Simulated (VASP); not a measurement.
# NaHF2 (R-3m) in VASP: further runs

The runs below take NaHF2 through single point, with PBEsol.

All numbers are computed with VASP 6.6.1; they aren't measurements. Logs are shortened: lines on timing, memory, paths and dates and some standing lists are left out, and cuts for length are marked.

## Step 1: The cell of the first run

It takes space group R-3m (No. 166, trigonal). The conventional cell has a = 3.385 Å, b = 3.385 Å, c = 13.696 Å, α = 90.00°, β = 90.00°, γ = 120.00°. Within 3.1 Å of Na (site symmetry -3m) lie 6 F at 2.27 Å and 6 H at 3.01 Å. H (site symmetry -3m) has 2 F at 1.14 Å within 1.5 Å. Within 1.5 Å of F (site symmetry 3m) lie 1 H at 1.14 Å.

## Step 2: Single point, PBEsol

Input file INCAR:

```
SYSTEM = NaHF2
PREC = Accurate
ENCUT = 520
EDIFF = 1E-6
ISMEAR = 0
SIGMA = 0.01
LREAL = .False.
LASPH = .True.
NELM = 80
ALGO = Normal
ISIF = 2
LWAVE = .False.
LCHARG = .False.
GGA = PS
NBANDS = 19
```

Input file KPOINTS:

```
Automatic mesh
0
Gamma
  8 8 8
  0 0 0
```

Input file POSCAR:

```
NaHF2
1.0
    1.6925377373      0.9771871183      4.5654947071
   -1.6925377373      0.9771871183      4.5654947071
    0.0000000000     -1.9543742365      4.5654947071
Na H F
1 1 2
Direct
    0.0000000000      0.0000000000      0.0000000000
    0.5000000000      0.5000000000      0.5000000000
    0.4169532536      0.4169532536      0.4169532536
    0.5830467464      0.5830467464      0.5830467464
```

Potentials or basis: VASP PAW PBE potentials, release 64 (Na_pv, H, F).

The run is started by

```console
$ cat potpaw_PBE.64/Na_pv/POTCAR potpaw_PBE.64/H/POTCAR potpaw_PBE.64/F/POTCAR > POTCAR
$ mpirun -np 1 vasp_std > vasp.out
```

OUTCAR:

```text
SYSTEM = NaHF2
   PREC = Accurate
   ENCUT = 520
   EDIFF = 1E-6
   ISMEAR = 0
   LREAL = .False.
   LASPH = .True.
   NELM = 80
   ISIF = 2
   GGA = PS

 ion  position               nearest neighbor table
   1  0.000  0.000  0.000-   4 2.27   4 2.27   3 2.27   3 2.27   4 2.27   3 2.27
   2  0.500  0.500  0.500-   3 1.14   4 1.14
   3  0.417  0.417  0.417-   2 1.14   1 2.27   1 2.27   1 2.27
   4  0.583  0.583  0.583-   2 1.14   1 2.27   1 2.27   1 2.27

  LATTYP: Found a trigonal (rhomboedric) cell.
 ALAT       =     4.9662179349
 COS(alpha) =     0.7676968125

  Lattice vectors:

 A1 = (   1.6925377373,   0.9771871183,   4.5654947071)
 A2 = (  -1.6925377373,   0.9771871183,   4.5654947071)
 A3 = (   0.0000000000,  -1.9543742365,   4.5654947071)

Analysis of symmetry for initial positions (statically):
=====================================================================
 Subroutine PRICEL returns:
 Original cell was already a primitive cell.

 Routine SETGRP: Setting up the symmetry group for a
 trigonal (rhombohedral) supercell.

 Subroutine GETGRP returns: Found 12 space group operations
 (whereof 12 operations were pure point group operations)
 out of a pool of 12 trial point group operations.

The static configuration has the point symmetry D_3d.

Analysis of symmetry for dynamics (positions and initial velocities):
=====================================================================
 Subroutine PRICEL returns:
 Original cell was already a primitive cell.

 Routine SETGRP: Setting up the symmetry group for a
 trigonal (rhombohedral) supercell.

 Subroutine GETGRP returns: Found 12 space group operations
 (whereof 12 operations were pure point group operations)
 out of a pool of 12 trial point group operations.

The dynamic configuration has the point symmetry D_3d.

 Subroutine INISYM returns: Found 12 space group operations
 (whereof 12 operations are pure point group operations),
 and found     1 'primitive' translations

----------------------------------------------------------------------------------------

                                     Primitive cell

  volume of cell :      45.3059

  direct lattice vectors                    reciprocal lattice vectors
     1.692537737  0.977187118  4.565494707     0.295414388  0.170557576  0.073011438
    -1.692537737  0.977187118  4.565494707    -0.295414388  0.170557576  0.073011438
     0.000000000 -1.954374237  4.565494707     0.000000000 -0.341115153  0.073011438

  length of vectors
     4.966217935  4.966217935  4.966217935     0.348841250  0.348841250  0.348841250

  position of ions in fractional coordinates (direct lattice)
     0.000000000  0.000000000  0.000000000
     0.500000000  0.500000000  0.500000000
     0.416953254  0.416953254  0.416953254
     0.583046746  0.583046746  0.583046746

  ion indices of the primitive-cell ions
   primitive index   ion index
                 1           1
                 2           2
                 3           3
                 4           4

----------------------------------------------------------------------------------------

 KPOINTS: Automatic mesh

Automatic generation of k-mesh.
 Grid dimensions read from file:
 generate k-points for:    8    8    8

 Generating k-lattice:

  Cartesian coordinates                     Fractional coordinates (reciprocal lattice)
     0.036926799  0.021319697  0.009126430     0.125000000  0.000000000  0.000000000
    -0.036926799  0.021319697  0.009126430     0.000000000  0.125000000  0.000000000
     0.000000000 -0.042639394  0.009126430     0.000000000  0.000000000  0.125000000

  Length of vectors
     0.043605156  0.043605156  0.043605156

  Shift w.r.t. Gamma in fractional coordinates (k-lattice)
     0.000000000  0.000000000  0.000000000

 Subroutine IBZKPT returns following result:
 ===========================================

 Found     65 irreducible k-points:

 Following reciprocal coordinates:
            Coordinates               Weight
  0.000000  0.000000  0.000000      1.000000
  0.125000  0.000000  0.000000      6.000000
  0.250000  0.000000  0.000000      6.000000
  0.375000  0.000000  0.000000      6.000000
  0.500000  0.000000  0.000000      3.000000
  0.125000  0.125000  0.000000      6.000000
[... 16 lines left out ...]
  0.250000  0.125000  0.125000      6.000000
  0.375000  0.125000  0.125000      6.000000
 [... further k-points ...]
   k-points           NKPTS =     65   k-points in BZ     NKDIM =     65   number of bands    NBANDS=     19
   number of dos      NEDOS =    301   number of ions     NIONS =      4
   total plane-waves  NPLWV =  64000
   dimension x,y,z NGX =    40 NGY =   40 NGZ =   40
   dimension x,y,z NGXF=    80 NGYF=   80 NGZF=   80
   ions per type =               1   1   2
   NGX,Y,Z   is equivalent  to a cutoff of  13.39, 13.39, 13.39 a.u.
   NGXF,Y,Z  is equivalent  to a cutoff of  26.78, 26.78, 26.78 a.u.
 SYSTEM =  NaHF2
   PREC   = accura    normal or accurate (medium, high low for compatibility)
   ISTART =      0    job   : 0-new  1-cont  2-samecut
   ICHARG =      2    charge: 1-file 2-atom 10-const
   ISPIN  =      1    spin polarized calculation?
   LNONCOLLINEAR =      F non collinear calculations
   LSORBIT =      F    spin-orbit coupling
   LASPH  =      T    aspherical Exc in radial PAW
   ENCUT  =  520.0 eV  38.22 Ry    6.18 a.u.   9.23  9.23  9.23*2*pi/ulx,y,z
   NELM   =     80;   NELMIN=  2; NELMDL= -5     # of ELM steps
   EDIFF  = 0.1E-05   stopping-criterion for ELM
   LREAL  =      F    real-space projection
   EDIFFG = 0.1E-04   stopping-criterion for IOM
   NSW    =      0    number of steps for IOM
   IBRION =     -1    ionic relax: 0-MD 1-quasi-New 2-CG
   NFREE  =      0    steps in history (QN), initial steepest desc. (CG)
   ISIF   =      2    stress and relaxation
   ISYM   =      2    0-nonsym 1-usesym 2-fastsym
   POTIM  = 0.5000    time-step for ionic-motion
   TEBEG  =    0.0;   TEEND  =   0.0 temperature during run
   PSTRESS=    0.0 pullay stress
   NELECT =      22.0000    total number of electrons
   NUPDOWN=      -1.0000    fix difference up-down
   EMIN   =  10.00;   EMAX   =-10.00  energy-range for DOS
   EFERMI =   0.00;   METHOD = LEGACY
   ISMEAR =     0;   SIGMA  =   0.01  broadening in eV -4-tet -1-fermi 0-gaus
   EFERMI_NEDOS =   21; number of points for ismear=-14 and -15
   IALGO  =     38    algorithm
   IMIX   =      4    mixing-type and parameters
     AMIX     =   0.40;   BMIX     =  1.00
     AMIX_MAG =   1.60;   BMIX_MAG =  1.00
  volume/ion in A,a.u.               =      11.33        76.43
  Fermi-wavevector in a.u.,A,eV,Ry     =   1.286759  2.431623 22.527841  1.655750
  Thomas-Fermi vector in A             =   2.418814
   LORBIT       =      0    0 simple, 1 ext, 2 COOP (PROOUT), +10 PAW based schemes
   GGA     = PS    functional components
   LHFCALC =     F    Hartree Fock is set to
   AEXX    =    0.0000 exact exchange contribution
   IVDW    =     0    specifies the selected vdW correction
   LEPSILON=     F    determine dielectric tensor
   LRPA    =     F    only Hartree local field effects (RPA)
 non-spin polarized calculation
 Gauss-broadening in eV      SIGMA  =   0.01
  energy-cutoff  :      520.00
  volume of cell :       45.31
 maximum number of plane-waves:      1246
 NGX is ok and might be reduce to    40

 number of electron      22.0000001 magnetization

 Free energy of the ion-electron system (eV)
  ---------------------------------------------------
  ext. energy  EPLUGINS =         0.00000000
  ---------------------------------------------------
  free energy    TOTEN  =       -17.68448859 eV

  energy without entropy =      -17.68448859  energy(sigma->0) =      -17.68448859

 E-fermi :  -3.6034     XC(G=0):  -8.4497

 val. band max:       -3.7304374375   @ k =   0.5000   0.5000   0.5000
 cond. band min:       3.3305808000   @ k =   0.0000   0.0000   0.0000
 fundamental gap:      7.0610182375
 Fermi energy:        -3.6034304334

 k-point     1 :       0.0000    0.0000    0.0000
  band No.  band energies     occupation
      1     -24.2162      2.00000
      2     -23.1109      2.00000
      3     -21.8440      2.00000
      4     -21.8440      2.00000
      5     -21.6128      2.00000
      6      -8.7964      2.00000
[... 11 lines left out ...]
     18      18.0902      0.00000
     19      18.0902      0.00000

 k-point     2 :       0.1250    0.0000    0.0000
  band No.  band energies     occupation
      1     -24.2174      2.00000
      2     -23.0797      2.00000
      3     -21.8475      2.00000
      4     -21.8334      2.00000
      5     -21.6447      2.00000
      6      -8.7381      2.00000
[... 11 lines left out ...]
     18      16.8769      0.00000
     19      17.7337      0.00000

 k-point     3 :       0.2500    0.0000    0.0000
  band No.  band energies     occupation
      1     -24.2209      2.00000
      2     -22.9987      2.00000
      3     -21.8558      2.00000
      4     -21.8139      2.00000
      5     -21.7219      2.00000
      6      -8.5940      2.00000
[... 11 lines left out ...]
     18      16.0909      0.00000
     19      17.2190      0.00000

 k-point     4 :       0.3750    0.0000    0.0000
  band No.  band energies     occupation
      1     -24.2242      2.00000
      2     -22.9048      2.00000
      3     -21.8641      2.00000
      4     -21.8528      2.00000
      5     -21.7535      2.00000
      6      -8.4432      2.00000
[... 407 lines left out ...]
     18      18.0013      0.00000
     19      18.0013      0.00000

 k-point    23 :       0.2500    0.1250    0.1250
  band No.  band energies     occupation
      1     -24.2094      2.00000
      2     -23.0744      2.00000
      3     -21.8474      2.00000
      4     -21.8297      2.00000
      5     -21.6729      2.00000
      6      -8.6141      2.00000
[... 11 lines left out ...]
     18      17.3186      0.00000
     19      17.3999      0.00000

 k-point    24 :       0.3750    0.1250    0.1250
  band No.  band energies     occupation
      1     -24.2049      2.00000
      2     -23.0122      2.00000
      3     -21.8558      2.00000
      4     -21.7909      2.00000
      5     -21.7575      2.00000
      6      -8.4676      2.00000
[... 11 lines left out ...]
     18      16.1292      0.00000
     19      17.0191      0.00000

 [... further k-points ...]

------------------------ aborting loop because EDIFF is reached ----------------------------------------

  FORCE on cell =-STRESS in cart. coord.  units (eV):
  Direction    XX          YY          ZZ          XY          YZ          ZX
  --------------------------------------------------------------------------------------
  -------------------------------------------------------------------------------------
  Total        0.5021981      0.5021981      0.6952652      0.0000000      0.0000000      0.0000000
  in kB       17.7594888     17.7594888     24.5870179      0.0000000      0.0000000      0.0000000
  external PRESSURE =      20.0353318 kB  Pullay stress =       0.0000000 kB

 VOLUME and BASIS-vectors are now :
 -----------------------------------------------------------------------------
  energy-cutoff  :      520.00
  volume of cell :       45.31
      direct lattice vectors                 reciprocal lattice vectors
     1.692537737  0.977187118  4.565494707     0.295414388  0.170557576  0.073011438
    -1.692537737  0.977187118  4.565494707    -0.295414388  0.170557576  0.073011438
     0.000000000 -1.954374237  4.565494707     0.000000000 -0.341115153  0.073011438

 POSITION                                       TOTAL-FORCE (eV/Angst)
 -----------------------------------------------------------------------------------
      0.00000      0.00000      0.00000         0.000000      0.000000      0.000000
      0.00000      0.00000      6.84824        -0.000000      0.000000      0.000000
      0.00000      0.00000      5.71079         0.000000     -0.000000     -0.057518
      0.00000      0.00000      7.98569         0.000000      0.000000      0.057518
 -----------------------------------------------------------------------------------
    total drift:                                0.000000     -0.000000     -0.000000

  FREE ENERGIE OF THE ION-ELECTRON SYSTEM (eV)
  ---------------------------------------------------
  free  energy   TOTEN  =       -17.6844885899 eV

  energy  without entropy=      -17.6844885899  energy(sigma->0) =      -17.68448859
```

Run time: 85 s. Hardware: 1 thread of Intel Xeon 8481C, shared host; peak memory 0.25 GiB.

Results:

* Free energy: -17.6845 eV
* Pressure: 2.0 GPa
* Largest force: 0.058 eV/Å
* Band gap on the k mesh: 7.06 eV (least direct gap 7.26 eV)

Forces in eV/Å, atoms in the order of the input:
```
Na   0.000  0.000  0.000
H    0.000  0.000  0.000
F    0.000  0.000 -0.058
F    0.000  0.000  0.058
```

Stress tensor (GPa, compression positive):
```
1.78 0.00 0.00
0.00 1.78 0.00
0.00 0.00 2.46
```

Caveat: the PAW data sets were made with another functional, which shifts forces and pressure a little. A k mesh can miss the band edges.

[end of part 1 of 2]
